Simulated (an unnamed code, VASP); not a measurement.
KAgF2 in VASP and in the unnamed code

The input POSCAR:

```
KAgF2
1.0
    1.8071679949      1.0433689283      5.6738517148
   -1.8071679949      1.0433689283      5.6738517148
    0.0000000000     -2.0867378566      5.6738517148
K Ag F
1 1 2
Direct
    1.0000000000      0.0000000000      0.0000000000
    0.5000000000      0.5000000000      0.5000000000
    0.2438231099      0.2438231099      0.2438231099
    0.7561768901      0.7561768901      0.7561768901
```

INCAR.step1

```
PREC = Accurate
ENCUT = 660
ISMEAR = 0
SIGMA = 0.01
LREAL = False
LASPH = True
NELM = 120
NBANDS = 25
GGA = PE
ALGO = Normal
EDIFF = 1E-5
LWAVE = True
LCHARG = False
GGA_COMPAT = False
```

The input INCAR.step2:

```
PREC = Accurate
ENCUT = 660
EDIFF = 1E-6
ISMEAR = 0
SIGMA = 0.01
LREAL = False
LASPH = True
NELM = 120
ALGO = Normal
ISIF = 2
LWAVE = False
LCHARG = False
METAGGA = R2SCAN
LMIXTAU = True
NBANDS = 25
ISTART = 1
GGA_COMPAT = False
```

File KPOINTS:

```
regular mesh
0
Gamma
  6 6 6
```

Input for the unnamed code:

```yaml
crystal:
  lattice:
    - [1.8071679949, 1.0433689283, 5.6738517148]
    - [-1.8071679949, 1.0433689283, 5.6738517148]
    - [0.0, -2.0867378566, 5.6738517148]
  atoms:
    - { symbol: K, position: [1.0, 0.0, 0.0] }
    - { symbol: Ag, position: [0.5, 0.5, 0.5] }
    - { symbol: F, position: [0.2438231099, 0.2438231099, 0.2438231099] }
    - { symbol: F, position: [0.7561768901, 0.7561768901, 0.7561768901] }
kpoints:
  mp_grid: { grid: [6, 6, 6] }
hamiltonian:
  xc: r2scan
scf:
  occupations: { method: fixed }
  n_extra_bands: 5
output:
  forces: true
  stress: true
  eigenvalues: true
```

Alike in both runs: task single point; functional r2SCAN; k mesh 6 × 6 × 6; no spin polarisation.

|  | VASP | unnamed code |
| --- | --- | --- |
| version | VASP 6.6.1 | unnamed code |
| potentials or method | VASP PAW PBE potentials, release 64 (K_sv, Ag, F) | plane waves, PAW |
| plane-wave cutoff (eV) | 660 | 500 |
| occupations | gaussian, width 0.01 eV | fixed |
| valence electrons in the cell | 34 | 42 |

|  | VASP | unnamed code | unnamed code less VASP |
| --- | --- | --- | --- |
| gap on the k mesh at the Fermi level (eV) | 2.17 | 2.24 | +0.067 |
| pressure (GPa) | 1.7 | 1.8 | +0.06 |
| traceless stress, the component that is largest in VASP (GPa) | -0.14 | -0.13 | +0.002 |
| rms of the force components (eV/Å) | 0.006 | 0.009 | +0.0032 |

VASP's potentials were made for PBE, not for r2SCAN. Atom by atom the forces differ by 0.003 eV/Å (rms over components). VASP's potentials hold 34 valence electrons a cell and the unnamed code's 42, so a difference there can come from the potentials and not from the codes.

How long it took:

|  | VASP | unnamed code |
| --- | --- | --- |
| wall time | not given | 3.9 s |
| run on | 1 core | 2 threads |
| processor | AMD EPYC 7R43 (Zen 3) | Arm Neoverse V2 |
| launch command | `mpirun -np 1 vasp_std > vasp.out` | `dft run input.yaml --threads 2 --pin off --max-ram 2764MiB --backend cpu --events-out ev --progress --plain --runs-dir out` |

Each run was timed once on a host shared with other jobs, which can slow it. A time includes anything else that the run computed. The unnamed code was a development build. These times show the scale of the cost.
